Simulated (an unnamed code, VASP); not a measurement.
# IrRh2: VASP beside the unnamed code

```
CELL_PARAMETERS angstrom
2.73585 0.00000 0.00000
-1.36792 2.36931 0.00000
0.00000 0.00000 13.23261
ATOMIC_POSITIONS crystal
Ir 0.33333 0.66667 0.25000
Ir 0.66667 0.33333 0.75000
Rh 0.33333 0.66667 0.91612
Rh 0.33333 0.66667 0.58388
Rh 0.66667 0.33333 0.08388
Rh 0.66667 0.33333 0.41612
```

Alike in both runs: functional PBE; k mesh 18 × 18 × 4; occupations fermi-dirac, width 0.15 eV; no spin polarisation.

The unnamed code relaxed the structure, and its values are those at the end. VASP's run is a single point on that final structure, the one shown.

```csv
,VASP,unnamed code
version,VASP 6.6.1,unnamed code
potentials or method,"VASP PAW PBE potentials, release 64 (Ir, Rh_pv)","scalar-relativistic, plane waves, PAW"
plane-wave cutoff (eV),500,420
valence electrons in the cell,78,102
```

|  | VASP | unnamed code | unnamed code less VASP |
| --- | --- | --- | --- |
| gap on the k mesh at the Fermi level (eV) | none | none | - |
| pressure (GPa) | 0.2 | 0.0 | -0.22 |
| rms of the force components (eV/Å) | 0.011 | 0.000 | -0.0105 |

A gap of «none» marks a metal or a gap that the smearing closes. The functional is the same, so the differences come from potentials, cutoffs and numerics. VASP's potentials hold 78 valence electrons a cell and the unnamed code's 102, so a difference there can come from the potentials and not from the codes.

Spin-orbit coupling is off throughout.

Time and hardware:

|  | VASP | unnamed code |
| --- | --- | --- |
| wall time | not given | 46 s |
| run on | 1 core | 4 threads |
| processor | virtual AMD Turin | Arm Neoverse V2 |
| launch command | `mpirun -np 1 vasp_std > vasp.out` | `dft run input.yaml --threads 4 --pin off --max-ram 8192MiB --backend cpu --events-out ev --progress --plain --runs-dir out` |

Each time is that of a single run on a host shared with other jobs, which can slow it. The unnamed code's time covers its whole relaxation, of 6 steps. The unnamed code was a development build.
